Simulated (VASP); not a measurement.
# Ga2SnO4 (F222) in VASP: single point with PBE

Aim: the single point of Ga2SnO4 with PBE.

Program: VASP 6.6.1. These are calculated values, not measurements. Logs are shortened: lines on timing, memory, paths and dates and some standing lists are left out, and cuts for length are marked.

## (1) The cell of the first run

Symmetry: F222, No. 22, orthorhombic system. Conventional cell: a = 5.414 Å, b = 8.728 Å, c = 12.439 Å, α = 90.00°, β = 90.00°, γ = 90.00°. Ga (site symmetry 2) has 1 O at 1.73 Å within 2.3 Å. Sn (site symmetry 222) has 2 O at 2.03 Å within 2.7 Å. Within 2.3 Å of O (site symmetry 2) lie 1 Ga at 1.73 Å. Within 1.8 Å of O (site symmetry 2) lie 1 O at 1.36 Å.

The cell was generated, and may not be a known phase.

## (2) Single point, PBE

INCAR

```
SYSTEM = Ga2SnO4
PREC = Accurate
ENCUT = 600
EDIFF = 1E-6
ISMEAR = 0
SIGMA = 0.15
LREAL = .FALSE.
LASPH = .TRUE.
NELM = 120
ALGO = Normal
ISIF = 2
LWAVE = .FALSE.
LCHARG = .FALSE.
GGA = PE
NBANDS = 41
GGA_COMPAT = .FALSE.
```

KPOINTS

```
Automatic mesh
0
G
  3 3 3
  0 0 0
```

POSCAR

```
Ga2SnO4
1.0
    0.0000000000      4.3642351983      6.2193097000
    2.7069785594      0.0000000000      6.2193097000
    2.7069785594      4.3642351983      0.0000000000
Ga Sn O
2 1 4
Direct
    0.1106818315      0.3893181685      0.1106818315
    0.3893181685      0.1106818315      0.3893181685
    0.5000000000      0.5000000000      0.5000000000
    0.5877967325      0.9122032675      0.5877967325
    0.9122032675      0.5877967325      0.9122032675
    0.8745577982      0.1254422018      0.1254422018
    0.1254422018      0.8745577982      0.8745577982
```

Potentials or basis: VASP PAW PBE potentials, release 64 (Ga_d, Sn_d, O).

Launch:

```sh
$ cat potpaw_PBE.64/Ga_d/POTCAR potpaw_PBE.64/Sn_d/POTCAR potpaw_PBE.64/O/POTCAR > POTCAR
$ mpirun -np 1 vasp_std > vasp.out
```

OUTCAR:

```text
SYSTEM = Ga2SnO4
   PREC = Accurate
   ENCUT = 600
   EDIFF = 1E-6
   ISMEAR = 0
   LREAL = .FALSE.
   LASPH = .TRUE.
   NELM = 120
   ISIF = 2
   GGA = PE

 ion  position               nearest neighbor table
   1  0.111  0.389  0.111-   5 1.73   2 2.43
   2  0.389  0.111  0.389-   4 1.73   1 2.43
   3  0.500  0.500  0.500-   6 2.03   7 2.03
   4  0.588  0.912  0.588-   2 1.73
   5  0.912  0.588  0.912-   1 1.73
   6  0.875  0.125  0.125-   7 1.36   3 2.03
   7  0.125  0.875  0.875-   6 1.36   3 2.03

  LATTYP: Found a face centered orthorhombic cell.
 ALAT       =     5.4139571188
 B/A-ratio  =     1.6122163891
 C/A-ratio  =     2.2975097747

  Lattice vectors:

 A1 = (   0.0000000000,   4.3642351983,   6.2193097000)
 A2 = (   2.7069785594,   0.0000000000,   6.2193097000)
 A3 = (   2.7069785594,   4.3642351983,   0.0000000000)

Analysis of symmetry for initial positions (statically):
=====================================================================
 Subroutine PRICEL returns:
 Original cell was already a primitive cell.

 Routine SETGRP: Setting up the symmetry group for a
 face centered orthorhombic supercell.

 Subroutine GETGRP returns: Found  4 space group operations
 (whereof  4 operations were pure point group operations)
 out of a pool of  8 trial point group operations.

The static configuration has the point symmetry D_2 .

Analysis of symmetry for dynamics (positions and initial velocities):
=====================================================================
 Subroutine PRICEL returns:
 Original cell was already a primitive cell.

 Routine SETGRP: Setting up the symmetry group for a
 face centered orthorhombic supercell.

 Subroutine GETGRP returns: Found  4 space group operations
 (whereof  4 operations were pure point group operations)
 out of a pool of  8 trial point group operations.

The dynamic configuration has the point symmetry D_2 .

 Subroutine INISYM returns: Found  4 space group operations
 (whereof  4 operations are pure point group operations),
 and found     1 'primitive' translations

----------------------------------------------------------------------------------------

                                     Primitive cell

  volume of cell :     146.9485

  direct lattice vectors                    reciprocal lattice vectors
     0.000000000  4.364235198  6.219309700    -0.184707780  0.114567611  0.080394774
     2.706978559  0.000000000  6.219309700     0.184707780 -0.114567611  0.080394774
     2.706978559  4.364235198  0.000000000     0.184707780  0.114567611 -0.080394774

  length of vectors
     7.597786652  6.782886264  5.135589721     0.231745596  0.231745596  0.231745596

  position of ions in fractional coordinates (direct lattice)
     0.110681832  0.389318168  0.110681832
     0.389318168  0.110681832  0.389318168
     0.500000000  0.500000000  0.500000000
     0.587796733  0.912203267  0.587796733
     0.912203267  0.587796733  0.912203267
     0.874557798  0.125442202  0.125442202
     0.125442202  0.874557798  0.874557798

  ion indices of the primitive-cell ions
   primitive index   ion index
                 1           1
                 2           2
                 3           3
                 4           4
                 5           5
                 6           6
                 7           7

----------------------------------------------------------------------------------------

 KPOINTS: Automatic mesh

Automatic generation of k-mesh.
 Grid dimensions read from file:
 generate k-points for:    3    3    3

 Generating k-lattice:

  Cartesian coordinates                     Fractional coordinates (reciprocal lattice)
    -0.061569260  0.038189204  0.026798258     0.333333333 -0.000000000 -0.000000000
     0.061569260 -0.038189204  0.026798258     0.000000000  0.333333333  0.000000000
     0.061569260  0.038189204 -0.026798258     0.000000000  0.000000000  0.333333333

  Length of vectors
     0.077248532  0.077248532  0.077248532

  Shift w.r.t. Gamma in fractional coordinates (k-lattice)
     0.000000000  0.000000000  0.000000000

 Subroutine IBZKPT returns following result:
 ===========================================

 Found      8 irreducible k-points:

 Following reciprocal coordinates:
            Coordinates               Weight
  0.000000  0.000000  0.000000      1.000000
  0.333333 -0.000000  0.000000      8.000000
  0.333333  0.333333  0.000000      2.000000
 -0.333333  0.333333 -0.000000      4.000000
  0.333333  0.000000  0.333333      2.000000
 -0.333333  0.000000  0.333333      4.000000
  0.000000  0.333333  0.333333      2.000000
 -0.333333  0.333333  0.333333      4.000000
   k-points           NKPTS =      8   k-points in BZ     NKDIM =      8   number of bands    NBANDS=     41
   number of dos      NEDOS =    301   number of ions     NIONS =      7
   total plane-waves  NPLWV = 145152
   dimension x,y,z NGX =    64 NGY =   54 NGZ =   42
   dimension x,y,z NGXF=   128 NGYF=  108 NGZF=   84
   ions per type =               2   1   4
   NGX,Y,Z   is equivalent  to a cutoff of  14.00, 13.24, 13.60 a.u.
   NGXF,Y,Z  is equivalent  to a cutoff of  28.01, 26.47, 27.19 a.u.
 SYSTEM =  Ga2SnO4
   PREC   = accura    normal or accurate (medium, high low for compatibility)
   ISTART =      0    job   : 0-new  1-cont  2-samecut
   ICHARG =      2    charge: 1-file 2-atom 10-const
   ISPIN  =      1    spin polarized calculation?
   LNONCOLLINEAR =      F non collinear calculations
   LSORBIT =      F    spin-orbit coupling
   LASPH  =      T    aspherical Exc in radial PAW
   ENCUT  =  600.0 eV  44.10 Ry    6.64 a.u.  15.17 13.55 10.26*2*pi/ulx,y,z
   NELM   =    120;   NELMIN=  2; NELMDL= -5     # of ELM steps
   EDIFF  = 0.1E-05   stopping-criterion for ELM
   LREAL  =      F    real-space projection
   EDIFFG = 0.1E-04   stopping-criterion for IOM
   NSW    =      0    number of steps for IOM
   IBRION =     -1    ionic relax: 0-MD 1-quasi-New 2-CG
   NFREE  =      0    steps in history (QN), initial steepest desc. (CG)
   ISIF   =      2    stress and relaxation
   ISYM   =      2    0-nonsym 1-usesym 2-fastsym
   POTIM  = 0.5000    time-step for ionic-motion
   TEBEG  =    0.0;   TEEND  =   0.0 temperature during run
   PSTRESS=    0.0 pullay stress
   NELECT =      64.0000    total number of electrons
   NUPDOWN=      -1.0000    fix difference up-down
   EMIN   =  10.00;   EMAX   =-10.00  energy-range for DOS
   EFERMI =   0.00;   METHOD = LEGACY
   ISMEAR =     0;   SIGMA  =   0.15  broadening in eV -4-tet -1-fermi 0-gaus
   EFERMI_NEDOS =   21; number of points for ismear=-14 and -15
   IALGO  =     38    algorithm
   IMIX   =      4    mixing-type and parameters
     AMIX     =   0.40;   BMIX     =  1.00
     AMIX_MAG =   1.60;   BMIX_MAG =  1.00
  volume/ion in A,a.u.               =      20.99       141.67
  Fermi-wavevector in a.u.,A,eV,Ry     =   1.240928  2.345013 20.951629  1.539901
  Thomas-Fermi vector in A             =   2.375347
   LORBIT       =      0    0 simple, 1 ext, 2 COOP (PROOUT), +10 PAW based schemes
   GGA     = PE    functional components
   LHFCALC =     F    Hartree Fock is set to
   AEXX    =    0.0000 exact exchange contribution
   IVDW    =     0    specifies the selected vdW correction
   LEPSILON=     F    determine dielectric tensor
   LRPA    =     F    only Hartree local field effects (RPA)
 non-spin polarized calculation
 Gauss-broadening in eV      SIGMA  =   0.15
  energy-cutoff  :      600.00
  volume of cell :      146.95
 maximum number of plane-waves:      4937
 NGX is ok and might be reduce to    64

 number of electron      64.0000000 magnetization

 Free energy of the ion-electron system (eV)
  ---------------------------------------------------
  ext. energy  EPLUGINS =         0.00000000
  ---------------------------------------------------
  free energy    TOTEN  =       -31.36026021 eV

  energy without entropy =      -31.36026006  energy(sigma->0) =      -31.36026013

 E-fermi :   1.6978     XC(G=0):  -8.3635

 val. band max:        1.1906288527   @ k =   0.3333   0.3333   0.0000
 cond. band min:       2.2187052198   @ k =  -0.3333   0.3333   0.3333
 fundamental gap:      1.0280763671
 Fermi energy:         1.6977952451

 k-point     1 :       0.0000    0.0000    0.0000
  band No.  band energies     occupation
      1     -21.7156      2.00000
      2     -19.8938      2.00000
      3     -19.8931      2.00000
      4     -19.7998      2.00000
      5     -19.7905      2.00000
      6     -19.6224      2.00000
[... 33 lines left out ...]
     40       7.1453      0.00000
     41       7.6933      0.00000

 k-point     2 :       0.3333   -0.0000    0.0000
  band No.  band energies     occupation
      1     -21.4789      2.00000
      2     -20.0414      2.00000
      3     -19.8939      2.00000
      4     -19.8924      2.00000
      5     -19.8002      2.00000
      6     -19.7913      2.00000
[... 33 lines left out ...]
     40       7.9628      0.00000
     41       8.7723      0.00000

 k-point     3 :       0.3333    0.3333    0.0000
  band No.  band energies     occupation
      1     -21.7154      2.00000
      2     -19.8938      2.00000
      3     -19.8929      2.00000
      4     -19.7998      2.00000
      5     -19.7903      2.00000
      6     -19.6220      2.00000
[... 33 lines left out ...]
     40       7.4575      0.00000
     41       8.5716      0.00000

 k-point     4 :      -0.3333    0.3333   -0.0000
  band No.  band energies     occupation
      1     -21.4788      2.00000
      2     -20.0413      2.00000
      3     -19.8939      2.00000
      4     -19.8923      2.00000
      5     -19.8002      2.00000
      6     -19.7912      2.00000
[... 33 lines left out ...]
     40       7.4925      0.00000
     41       8.7776      0.00000

 k-point     5 :       0.3333    0.0000    0.3333
  band No.  band energies     occupation
      1     -21.7150      2.00000
      2     -19.8940      2.00000
      3     -19.8925      2.00000
      4     -19.7989      2.00000
      5     -19.7906      2.00000
      6     -19.6203      2.00000
[... 33 lines left out ...]
     40       9.1041      0.00000
     41       9.1897      0.00000

 k-point     6 :      -0.3333    0.0000    0.3333
  band No.  band energies     occupation
      1     -21.4786      2.00000
      2     -20.0404      2.00000
      3     -19.8940      2.00000
      4     -19.8922      2.00000
      5     -19.7997      2.00000
      6     -19.7914      2.00000
[... 33 lines left out ...]
     40       7.9345      0.00000
     41       8.3066      0.00000

 k-point     7 :       0.0000    0.3333    0.3333
  band No.  band energies     occupation
      1     -21.4785      2.00000
      2     -20.0404      2.00000
      3     -19.8941      2.00000
      4     -19.8921      2.00000
      5     -19.7997      2.00000
      6     -19.7913      2.00000
[... 33 lines left out ...]
     40       7.8408      0.00000
     41       8.1613      0.00000

 k-point     8 :      -0.3333    0.3333    0.3333
  band No.  band energies     occupation
      1     -21.7148      2.00000
      2     -19.8941      2.00000
      3     -19.8923      2.00000
      4     -19.7989      2.00000
      5     -19.7904      2.00000
      6     -19.6200      2.00000
[... 33 lines left out ...]
     40       8.6414      0.00000
     41       9.2147      0.00000

------------------------ aborting loop because EDIFF is reached ----------------------------------------

  FORCE on cell =-STRESS in cart. coord.  units (eV):
  Direction    XX          YY          ZZ          XY          YZ          ZX
  --------------------------------------------------------------------------------------
  -------------------------------------------------------------------------------------
  Total        0.1153958     -0.0402088      0.2298930      0.0000000      0.0000000      0.0000000
  in kB        1.2581583     -0.4383962      2.5065201      0.0000000      0.0000000      0.0000000
  external PRESSURE =       1.1087607 kB  Pullay stress =       0.0000000 kB

 VOLUME and BASIS-vectors are now :
 -----------------------------------------------------------------------------
  energy-cutoff  :      600.00
  volume of cell :      146.95
      direct lattice vectors                 reciprocal lattice vectors
     0.000000000  4.364235198  6.219309700    -0.184707780  0.114567611  0.080394774
     2.706978559  0.000000000  6.219309700     0.184707780 -0.114567611  0.080394774
     2.706978559  4.364235198  0.000000000     0.184707780  0.114567611 -0.080394774

 POSITION                                       TOTAL-FORCE (eV/Angst)
 -----------------------------------------------------------------------------------
      1.35349      0.96608      3.10965         0.000000      0.001052     -0.000000
      1.35349      3.39815      3.10965         0.000000     -0.001052     -0.000000
      2.70698      4.36424      6.21931         0.000000      0.000000     -0.000000
      4.06047      5.13057      9.32896         0.000000      0.012772     -0.000000
      4.06047      7.96214      9.32896         0.000000     -0.012772     -0.000000
      0.67914      4.36424      6.21931         0.259993     -0.000000      0.000000
      4.73482      4.36424      6.21931        -0.259993     -0.000000      0.000000
 -----------------------------------------------------------------------------------
    total drift:                                0.000001     -0.000001     -0.000002

  FREE ENERGIE OF THE ION-ELECTRON SYSTEM (eV)
  ---------------------------------------------------
  free  energy   TOTEN  =       -31.3602602059 eV

  energy  without entropy=      -31.3602600621  energy(sigma->0) =      -31.36026013
```

Wall time 3.5 min (1 thread of Intel Xeon 8481C, shared host); peak memory 0.38 GiB.

Results:

```yaml
Free_energy: -31.3603 eV
Pressure: 0.1 GPa
Largest_force: 0.260 eV/Å
Band_gap_on_the_k_mesh: 1.03 eV (least direct gap 1.11 eV)
```

Forces in eV/Å, atoms in the order of the input:
```
Ga   0.000  0.001  0.000
Ga   0.000 -0.001  0.000
Sn   0.000  0.000  0.000
O    0.000  0.013  0.000
O    0.000 -0.013  0.000
O    0.260  0.000  0.000
O   -0.260  0.000  0.000
```

Stress tensor (GPa, compression positive):
```
 0.13  0.00  0.00
 0.00 -0.04  0.00
 0.00  0.00  0.25
```

Levels at points of the mesh, in eV from the valence-band top:
```
           k point  band 28  band 29  band 30  band 31  band 32  band 33  band 34  band 35  band 36  band 37
(0.00, 0.00, 0.00)    -1.53    -1.22    -1.06    -0.35    -0.19     1.77     2.06     3.25     3.29     3.99
```

Caveat: the k points lie up to 0.49 Å⁻¹ apart; spin-orbit coupling is left out, which moves the levels of the heavy elements. A k mesh can miss the band edges.
